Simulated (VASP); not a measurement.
# AgI (P6_3mc) in VASP: notebook

Runs on AgI. Level: PBEsol. Tasks: vibrations by perturbation theory.

Program: VASP 6.6.1. These are calculated values, not measurements. Logs are shortened: lines on timing, memory, paths and dates and some standing lists are left out, and cuts for length are marked.

## 1. The cell of the first run

Symmetry: P6_3mc, No. 186, hexagonal system. Conventional cell: a = 4.559 Å, b = 4.559 Å, c = 7.454 Å, α = 90.00°, β = 90.00°, γ = 120.00°. Ag (site symmetry 3m) has 4 I at 2.79 Å within 3.7 Å. I (site symmetry 3m) has 4 Ag at 2.79 Å within 3.7 Å.

## 2. Vibrations by perturbation theory, PBEsol

Contents of INCAR:

```
SYSTEM = AgI
  PREC = Accurate
  ENCUT = 500
  EDIFF = 1E-8
  ISMEAR = 0
  SIGMA = 0.01
  LREAL = .False.
  LASPH = .True.
  NELM = 120
  ALGO = Normal
  ISIF = 2
  LWAVE = .False.
  LCHARG = .False.
  GGA = PS
  IBRION = 8
  NSW = 1
  GGA_COMPAT = .False.
```

Contents of KPOINTS:

```
regular mesh
0
Gamma
  6 6 4
  0 0 0
```

Contents of POSCAR:

```
AgI
1.0
    4.5590986754      0.0000000000      0.0000000000
   -2.2795493377      3.9482952713      0.0000000000
    0.0000000000      0.0000000000      7.4539340318
Ag I
2 2
Direct
    0.6666666667      0.3333333333      0.6275525798
    0.3333333333      0.6666666667      0.1275525798
    0.6666666667      0.3333333333      0.0024474202
    0.3333333333      0.6666666667      0.5024474202
```

Potentials or basis: VASP PAW PBE potentials, release 64 (Ag, I).

Command:

```sh
> cat potpaw_PBE.64/Ag/POTCAR potpaw_PBE.64/I/POTCAR > POTCAR
> mpirun -np 1 vasp_std > vasp.out
```

OUTCAR:

```text
SYSTEM = AgI
   PREC = Accurate
   ENCUT = 500
   EDIFF = 1E-8
   ISMEAR = 0
   LREAL = .False.
   LASPH = .True.
   NELM = 120
   ISIF = 2
   GGA = PS
   IBRION = 8
   NSW = 1

 ion  position               nearest neighbor table
   1  0.667  0.333  0.628-   4 2.79   4 2.79   4 2.79   3 2.79
   2  0.333  0.667  0.128-   3 2.79   3 2.79   3 2.79   4 2.79
   3  0.667  0.333  0.002-   2 2.79   2 2.79   2 2.79   1 2.79
   4  0.333  0.667  0.502-   1 2.79   1 2.79   1 2.79   2 2.79

  LATTYP: Found a hexagonal cell.
 ALAT       =     4.5590986754
 C/A-ratio  =     1.6349578201

  Lattice vectors:

 A1 = (   4.5590986754,   0.0000000000,   0.0000000000)
 A2 = (  -2.2795493377,   3.9482952713,   0.0000000000)
 A3 = (   0.0000000000,   0.0000000000,   7.4539340318)

Analysis of symmetry for initial positions (statically):
=====================================================================
 Subroutine PRICEL returns:
 Original cell was already a primitive cell.

 Routine SETGRP: Setting up the symmetry group for a
 hexagonal supercell.

 Subroutine GETGRP returns: Found 12 space group operations
 (whereof  6 operations were pure point group operations)
 out of a pool of 24 trial point group operations.

The static configuration has the point symmetry C_3v.
 The point group associated with its full space group is C_6v.

Analysis of symmetry for dynamics (positions and initial velocities):
=====================================================================
 Subroutine PRICEL returns:
 Original cell was already a primitive cell.

 Routine SETGRP: Setting up the symmetry group for a
 hexagonal supercell.

 Subroutine GETGRP returns: Found 12 space group operations
 (whereof  6 operations were pure point group operations)
 out of a pool of 24 trial point group operations.

The dynamic configuration has the point symmetry C_3v.
 The point group associated with its full space group is C_6v.

 Subroutine INISYM returns: Found 12 space group operations
 (whereof  6 operations are pure point group operations),
 and found     1 'primitive' translations

----------------------------------------------------------------------------------------

                                     Primitive cell

  volume of cell :     134.1758

  direct lattice vectors                    reciprocal lattice vectors
     4.559098675  0.000000000  0.000000000     0.219341600  0.126636932  0.000000000
    -2.279549338  3.948295271  0.000000000     0.000000000  0.253273864  0.000000000
     0.000000000  0.000000000  7.453934032     0.000000000  0.000000000  0.134157345

  length of vectors
     4.559098675  4.559098675  7.453934032     0.253273864  0.253273864  0.134157345

  position of ions in fractional coordinates (direct lattice)
     0.666666667  0.333333333  0.627552580
     0.333333333  0.666666667  0.127552580
     0.666666667  0.333333333  0.002447420
     0.333333333  0.666666667  0.502447420

  ion indices of the primitive-cell ions
   primitive index   ion index
                 1           1
                 2           2
                 3           3
                 4           4
[... 115 lines left out ...]
  free energy    TOTEN  =       -10.90835293 eV

  energy without entropy =      -10.90835293  energy(sigma->0) =      -10.90835293

 E-fermi :   3.2895     XC(G=0):  -8.7264

 val. band max:        3.2416280679   @ k =   0.0000   0.0000   0.0000
 cond. band min:       4.4743170300   @ k =   0.0000   0.0000   0.0000
 fundamental gap:      1.2326889621
 Fermi energy:         3.2894834706

 k-point     1 :       0.0000    0.0000    0.0000
  band No.  band energies     occupation
      1      -9.7266      2.00000
      2      -9.4128      2.00000
      3      -1.1071      2.00000
      4      -1.1038      2.00000
      5      -1.1038      2.00000
      6      -1.0880      2.00000
[... 514 lines left out ...]
     21       8.7937      0.00000
     22       8.7937      0.00000

------------------------ aborting loop because EDIFF is reached ----------------------------------------

  FORCE on cell =-STRESS in cart. coord.  units (eV):
  Direction    XX          YY          ZZ          XY          YZ          ZX
  --------------------------------------------------------------------------------------
  -------------------------------------------------------------------------------------
  Total       -0.0199927     -0.0199927     -0.0323687      0.0000000      0.0000000      0.0000000
  in kB       -0.2387304     -0.2387304     -0.3865105      0.0000000      0.0000000      0.0000000
  external PRESSURE =      -0.2879904 kB  Pullay stress =       0.0000000 kB

 VOLUME and BASIS-vectors are now :
 -----------------------------------------------------------------------------
  energy-cutoff  :      500.00
  volume of cell :      134.18
      direct lattice vectors                 reciprocal lattice vectors
     4.559098675  0.000000000  0.000000000     0.219341600  0.126636932  0.000000000
    -2.279549338  3.948295271  0.000000000     0.000000000  0.253273864  0.000000000
     0.000000000  0.000000000  7.453934032     0.000000000  0.000000000  0.134157345

 POSITION                                       TOTAL-FORCE (eV/Angst)
 -----------------------------------------------------------------------------------
      2.27955      1.31610      4.67774         0.000000      0.000000      0.000554
     -0.00000      2.63220      0.95077        -0.000000     -0.000000      0.000554
      2.27955      1.31610      0.01824         0.000000      0.000000     -0.000554
     -0.00000      2.63220      3.74521        -0.000000      0.000000     -0.000554
 -----------------------------------------------------------------------------------
    total drift:                               -0.000000      0.000000      0.001950

  FREE ENERGIE OF THE ION-ELECTRON SYSTEM (eV)
  ---------------------------------------------------
  free  energy   TOTEN  =       -10.9083529298 eV

  energy  without entropy=      -10.9083529298  energy(sigma->0) =      -10.90835293

[... ionic steps 2 to 9 ...]

--------------------------------------- Ionic step       10  -------------------------------------------

------------------------ aborting loop because EDIFF is reached ----------------------------------------

[... ionic steps 11 to 11 ...]

--------------------------------------- Ionic step       12  -------------------------------------------

 Free energy of the ion-electron system (eV)
  ---------------------------------------------------
  ---------------------------------------------------
  free energy    TOTEN  =        -0.09718433 eV

  energy without entropy =       -0.09718433

------------------------ aborting loop because EDIFF is reached ----------------------------------------

 INTERNAL STRAIN TENSOR  FOR ION    3  DIRECTION 3   (eV/Angst):
 -----------------------------------------------------------------------------
     2.55303  0.00000  0.00000
     0.00000  2.55303  0.00000
     0.00000  0.00000 -4.88932

 INTERNAL STRAIN TENSOR FOR ION    4 for displacements in x,y,z  (eV/Angst):
          X           Y           Z          XY          YZ          ZX
  --------------------------------------------------------------------------------
  x     0.00000     0.00000     0.00000    -4.25979    -0.00000     2.78595
  y    -4.25979     4.25979    -0.00000     0.00000     2.10667     0.00000
  z     2.55303     2.55303    -4.88932    -0.00000     0.00000     0.00000

 SECOND DERIVATIVES (NOT SYMMETRIZED)
 ------------------------------------
               1X          1Y          1Z          2X          2Y          2Z          3X          3Y          3Z          4X          4Y          4Z
  1X    -2.472662   -0.000000    0.000000   -0.041071    0.000000   -0.000000   -0.070724    0.000000   -0.000000    2.584457    0.000000    0.000000
  1Y     0.000000   -2.472662    0.000000    0.000000   -0.041071    0.000000   -0.000000   -0.070724    0.000000    0.000000    2.584457    0.000000
  1Z     0.000000   -0.000000   -2.840988    0.000000    0.000000    0.397436    0.000000    0.000000    2.028591   -0.000000    0.000000    0.414961
  2X    -0.041071    0.000000    0.000000   -2.472662   -0.000000   -0.000000    2.584457    0.000000    0.000000   -0.070724    0.000000    0.000000
  2Y    -0.000000   -0.041071    0.000000    0.000000   -2.472662   -0.000000   -0.000000    2.584457   -0.000000   -0.000000   -0.070724   -0.000000
  2Z    -0.000000   -0.000000    0.397436    0.000000    0.000000   -2.840988    0.000000    0.000000    0.414961    0.000000    0.000000    2.028591
  3X    -0.073512   -0.000000    0.000000    2.584508   -0.000000    0.000000   -2.919327    0.000000    0.000000    0.408331   -0.000000   -0.000000
  3Y     0.000000   -0.073512    0.000000    0.000000    2.584508    0.000000    0.000000   -2.919327    0.000000    0.000000    0.408331    0.000000
  3Z     0.000000   -0.000000    2.044321    0.000000    0.000000    0.393609    0.000000    0.000000   -4.310996    0.000000    0.000000    1.873065
  4X     2.584508   -0.000000    0.000000   -0.073512   -0.000000    0.000000    0.408331   -0.000000    0.000000   -2.919327    0.000000    0.000000
  4Y     0.000000    2.584508   -0.000000    0.000000   -0.073512    0.000000    0.000000    0.408331    0.000000    0.000000   -2.919327    0.000000
  4Z    -0.000000    0.000000    0.393609   -0.000000    0.000000    2.044321    0.000000    0.000000    1.873065    0.000000    0.000000   -4.310996

 Eigenvectors and eigenvalues of the dynamical matrix
 ----------------------------------------------------

   1 f  =    3.705199 THz    23.280452 2PiTHz  123.592138 cm-1    15.323465 meV
             X         Y         Z           dx          dy          dz
      2.279549  1.316098  4.677736    -0.000000    0.000000    0.332821
     -0.000000  2.632197  0.950769     0.000000   -0.000000   -0.332821
      2.279549  1.316098  0.018243    -0.000000   -0.000000   -0.623883
     -0.000000  2.632197  3.745210     0.000000   -0.000000    0.623883
[... 71 lines left out ...]
  12 f/i=    0.001836 THz     0.011534 2PiTHz    0.061233 cm-1     0.007592 meV
             X         Y         Z           dx          dy          dz
      2.279549  1.316098  4.677736    -0.000000   -0.000000    0.479002
     -0.000000  2.632197  0.950769    -0.000000   -0.000000    0.479002
      2.279549  1.316098  0.018243    -0.000000   -0.000000    0.520151
     -0.000000  2.632197  3.745210    -0.000000   -0.000000    0.520151

--------------------------------------------------------------------------------------------------------

 ELASTIC MODULI CONTR FROM IONIC RELAXATION (kBar)
 Direction    XX          YY          ZZ          XY          YZ          ZX
 --------------------------------------------------------------------------------
 XX        -200.4000     72.7846    122.1038      0.0000      0.0000     -0.0000
 YY          72.7846   -200.4000    122.1038     -0.0000      0.0000      0.0000
 ZZ         122.1038    122.1038   -233.6604     -0.0000      0.0000      0.0000
 XY           0.0000     -0.0000     -0.0000   -136.5923     -0.0000      0.0000
 YZ           0.0000     -0.0000      0.0000     -0.0000    -54.3188     -0.0000
 ZX          -0.0000      0.0000      0.0000     -0.0000     -0.0000    -68.7446
 --------------------------------------------------------------------------------
```

Wall time 14 min (1 thread of Oxide Virtual Turin-like, shared host); peak memory 0.58 GiB.

Results:

```yaml
Highest_phonon_frequency_at_Γ_LO-TO_splitting_left_out: 124 cm⁻¹
```

Phonon frequencies in cm⁻¹ (negative: imaginary):
| q point | frequencies |
| --- | --- |
| (0.000, 0.000, 0.000) | 0 0 0 21 21 78 107 108 108 113 113 124 |

Caveat: the PAW data sets were made with another functional, which shifts forces and pressure a little; spin-orbit coupling is left out, which moves the levels of the heavy elements.

## 3. Vibrations by perturbation theory, PBEsol (34.21 Å³/atom)

This run uses another cell than the first one, of 34.21 Å³/atom.

Contents of INCAR:

```
SYSTEM = AgI
PREC = Accurate ; ENCUT = 500
EDIFF = 1E-8 ; ISMEAR = 0
SIGMA = 0.01 ; LREAL = .False.
LASPH = .True. ; NELM = 120
ALGO = Normal ; ISIF = 2
LWAVE = .False. ; LCHARG = .True.
GGA = PS ; IBRION = 8
NSW = 1 ; GGA_COMPAT = .False.
```

KPOINTS is that of step 2.

Contents of POSCAR:

```
AgI
1.0
    4.5892922618      0.0000000000      0.0000000000
   -2.2946461309      3.9744436841      0.0000000000
    0.0000000000      0.0000000000      7.5032992720
Ag I
2 2
Direct
    0.6666666667      0.3333333333      0.6275525798
    0.3333333333      0.6666666667      0.1275525798
    0.6666666667      0.3333333333      0.0024474202
    0.3333333333      0.6666666667      0.5024474202
```

Potentials or basis: VASP PAW PBE potentials, release 64 (Ag, I).

Command:

```sh
> cat potpaw_PBE.64/Ag/POTCAR potpaw_PBE.64/I/POTCAR > POTCAR
> mpirun -np 1 vasp_std > vasp.out
```

OUTCAR:

```text
SYSTEM = AgI
   PREC = Accurate
   ENCUT = 500
   EDIFF = 1E-8
   ISMEAR = 0
   LREAL = .False.
   LASPH = .True.
   NELM = 120
   ISIF = 2
   GGA = PS
   IBRION = 8
   NSW = 1

 ion  position               nearest neighbor table
   1  0.667  0.333  0.628-   4 2.81   4 2.81   4 2.81   3 2.81
   2  0.333  0.667  0.128-   3 2.81   3 2.81   3 2.81   4 2.81
   3  0.667  0.333  0.002-   2 2.81   2 2.81   2 2.81   1 2.81
   4  0.333  0.667  0.502-   1 2.81   1 2.81   1 2.81   2 2.81
[... 801 lines left out ...]
  4Y     0.000000    2.296402   -0.000000   -0.000000   -0.048662   -0.000000    0.000000    0.390421    0.000000    0.000000   -2.638160    0.000000
  4Z    -0.000000    0.000000    0.380056    0.000000    0.000000    1.798703    0.000000    0.000000    1.784171    0.000000    0.000000   -3.962930

 Eigenvectors and eigenvalues of the dynamical matrix
 ----------------------------------------------------

   1 f  =    3.542300 THz    22.256927 2PiTHz  118.158406 cm-1    14.649769 meV
             X         Y         Z           dx          dy          dz
      2.294646  1.324815  4.708715     0.000000   -0.000000    0.318925
     -0.000000  2.649629  0.957065    -0.000000    0.000000   -0.318925
      2.294646  1.324815  0.018364     0.000000   -0.000000   -0.631100
     -0.000000  2.649629  3.770013    -0.000000    0.000000    0.631100
[... 71 lines left out ...]
  12 f/i=    0.004090 THz     0.025695 2PiTHz    0.136412 cm-1     0.016913 meV
             X         Y         Z           dx          dy          dz
      2.294646  1.324815  4.708715     0.371078   -0.302271    0.000000
     -0.000000  2.649629  0.957065     0.371078   -0.302271    0.000000
      2.294646  1.324815  0.018364     0.403567   -0.328736    0.000000
     -0.000000  2.649629  3.770013     0.403567   -0.328736    0.000000

--------------------------------------------------------------------------------------------------------

 ELASTIC MODULI CONTR FROM IONIC RELAXATION (kBar)
 Direction    XX          YY          ZZ          XY          YZ          ZX
 --------------------------------------------------------------------------------
 XX        -168.3784     63.0242    100.9559     -0.0000     -0.0000     -0.0000
 YY          63.0242   -168.3784    100.9559      0.0000      0.0000      0.0000
 ZZ         100.9559    100.9559   -193.4825     -0.0000     -0.0000     -0.0000
 XY          -0.0000      0.0000     -0.0000   -115.7013      0.0000      0.0000
 YZ          -0.0000     -0.0000     -0.0000      0.0000    -44.1705     -0.0000
 ZX          -0.0000      0.0000     -0.0000     -0.0000     -0.0000    -58.0607
 --------------------------------------------------------------------------------
```

OSZICAR:

```text
N       E                     dE             d eps       ncg     rms          rms(c)
DAV:   1     0.208526214215E+03    0.20853E+03   -0.15520E+04   924   0.137E+03
DAV:   2     0.844577833793E+00   -0.20768E+03   -0.20248E+03  1034   0.261E+02
DAV:   3    -0.109051570388E+02   -0.11750E+02   -0.11689E+02  1104   0.609E+01
[... 73 lines left out ...]
RMM:   7    -0.970907028008E-01    0.51613E-07    0.86861E-08  1799   0.577E-04    0.572E-04
RMM:   8    -0.970910932435E-01   -0.39044E-06   -0.33267E-08  1777   0.351E-04    0.891E-05
RMM:   9    -0.970910659128E-01    0.27331E-07    0.17347E-07  1794   0.134E-04    0.401E-05
RMM:  10    -0.970910265948E-01    0.39318E-07    0.17726E-07  1745   0.486E-05    0.181E-05
RMM:  11    -0.970910719222E-01   -0.45327E-07   -0.12375E-08  1796   0.356E-05    0.257E-06
RMM:  12    -0.970910764273E-01   -0.45051E-08    0.23656E-08  1823   0.192E-05    0.104E-06
 Linear response finished
```

stdout:

```text
POSCAR found type information on POSCAR AgI
 POSCAR found :  2 types and       4 ions
 scaLAPACK will be used
 -----------------------------------------------------------------------------
|                                                                             |
|                                                                             |
|     You enforced a specific xc type in the INCAR file but a different       |
|     I HOPE YOU KNOW WHAT YOU ARE DOING!                                     |
|                                                                             |
 -----------------------------------------------------------------------------

 LDA part: xc-table for (Slater+PW92), standard interpolation
 POSCAR, INCAR and KPOINTS ok, starting setup
 FFT: planning ... GRIDC
 FFT: planning ... GRID_SOFT
 FFT: planning ... GRID
 WAVECAR not read
 entering main loop
 Linear response reoptimize wavefunctions to high precision
 Linear response DOF=           4
 Linear response progress:
 first order change of Fermi-energy  -0.74941E-01
 force on displaced ion       1 direction 1 :  -2.218   0.000   0.000
 Linear response progress:
 first order change of Fermi-energy  -0.11397E+00
 force on displaced ion       1 direction 3 :   0.000   0.000  -2.583
 Linear response progress:
 first order change of Fermi-energy   0.46126E-01
 force on displaced ion       3 direction 1 :  -2.638  -0.001   0.000
 Linear response progress:
 first order change of Fermi-energy   0.17897E+00
 force on displaced ion       3 direction 3 :   0.000   0.000  -3.963
 Linear response finished
```

Wall time 17 min (1 thread of Oxide Virtual Turin-like, shared host); peak memory 0.6 GiB.

Results:

```
Highest phonon frequency at Γ, LO-TO splitting left out : 118 cm⁻¹
```

Phonon frequencies in cm⁻¹ (negative: imaginary):
| q point | frequencies |
| --- | --- |
| (0.000, 0.000, 0.000) | 0 0 0 23 23 77 101 103 103 107 107 118 |

Caveat: the PAW data sets were made with another functional, which shifts forces and pressure a little; spin-orbit coupling is left out, which moves the levels of the heavy elements.
